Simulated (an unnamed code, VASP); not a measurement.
# Hf2Pd2Se2Br2O3: VASP and the unnamed code over several settings

```
Hf Pd Se Br O
1.0
     5.76069    0.00496   -0.00286
    -0.52750    5.84664    0.03413
    -1.48435   -0.92642    6.64586
Hf Pd Se Br O
2 2 2 2 3
Direct
  0.74540 0.39602 0.34989
  0.28763 0.45322 0.59401
  0.90854 0.13294 0.84849
  0.25249 0.90323 0.35874
  0.63469 0.40355 0.93716
  0.62597 0.78174 0.53023
  0.85273 0.99089 0.15355
  0.22526 0.82084 0.86223
  0.96040 0.28925 0.59026
  0.43233 0.24524 0.40864
  0.07457 0.58308 0.36682
```

Single points on this cell with VASP 6.6.1 and the unnamed code. Each row is one pair of runs. Alike in all rows: spin: off; k mesh: 2 × 2 × 2; smearing: fermi-dirac, width 0.05 eV; VASP's potentials, cutoff: VASP PAW PBE potentials, release 64 (Hf_pv, Pd, Se, Br, O), 520 eV.

| level | unnamed code's potentials, cutoff | gap on the k mesh at the Fermi level (eV), VASP | gap on the k mesh at the Fermi level (eV), the unnamed code | least direct gap on the mesh (eV), VASP | least direct gap on the mesh (eV), the unnamed code | pressure (GPa), VASP | pressure (GPa), the unnamed code |
| --- | --- | --- | --- | --- | --- | --- | --- |
| B3LYP | unnamed-code PAW, 420 eV | 1.65 | 1.63 | 1.66 | 1.63 | 0.7 | 1.5 |
| PBE0 | unnamed-code PAW, 420 eV | ? | 1.97 | ? | 1.97 | ? | -2.4 |
| r2SCAN0 | unnamed-code PAW, 500 eV | 2.17 | 2.13 | 2.17 | 2.13 | -4.8 | -3.6 |

Task: Fill in what VASP gave in row 2.

Result: gap on the k mesh at the Fermi level (eV): 2.01; least direct gap on the mesh (eV): 2.01; pressure (GPa): -3.5.

VASP's potentials hold 84 valence electrons a cell and the unnamed code's 152, so a difference there can come from the potentials and not from the codes.

The k mesh is coarse, so the values compare programs but aren't converged. Spin-orbit coupling is off throughout.

Wall times: PBE0 single point in the unnamed code, 41 s on 8 threads; B3LYP single point in the unnamed code, 51 s on 8 threads; r2SCAN0 single point in the unnamed code, 78 s on 8 threads. They ran on various AMD EPYC, Arm Neoverse and Intel Xeon processors. Each time covers all that its run computed. The hosts were shared, and the unnamed code was a development build.
